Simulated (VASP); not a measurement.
Here is a VASP 6.6.1 calculation.

File INCAR:

```
PREC = Accurate
ENCUT = 500
EDIFF = 1E-6
ISMEAR = 0
SIGMA = 0.2
LREAL = F
LASPH = T
NELM = 120
ALGO = Normal
ISIF = 2
LWAVE = F
LCHARG = T
GGA = PE
LELF = T
LVHAR = T
NBANDS = 26
GGA_COMPAT = F
```

File KPOINTS:

```
regular mesh
0
Gamma
  5 5 5
```

File POSCAR:

```
Tl2Zn
1.0
    5.5062141905     -0.0000000035      0.0000000000
   -2.7531070922      4.7685213694      0.0000000000
    0.0000000000      0.0000000000      3.2223286049
Zn Tl
1 2
Direct
    0.0000000000      0.0000000000      0.0000000000
    0.3333333333      0.6666666667      0.5000000000
    0.6666666667      0.3333333333      0.5000000000
```

Potentials or basis: VASP PAW PBE potentials, release 64 (Zn, Tl_d).

The run is started by

```console
$ cat potpaw_PBE.64/Zn/POTCAR potpaw_PBE.64/Tl_d/POTCAR > POTCAR
$ mpirun -np 1 vasp_std > vasp.out
```

(1) What does it give for the pressure?

(2) Predict the band gap on the k mesh.

Answers

(1) 0.1 GPa.

(2) zero (bands 19 and 20 overlap by 1.24 eV).

Caveat: the k points lie up to 0.39 Å⁻¹ apart, too coarse for converged energies and pressures of a metal; spin-orbit coupling is left out, which moves the levels of the heavy elements.

Time and hardware: the PBE single point behind this (3 atoms in its input) took 21 s on one MPI rank of Intel Xeon Platinum 8375C (Ice Lake). The host was shared, so the time is rough.
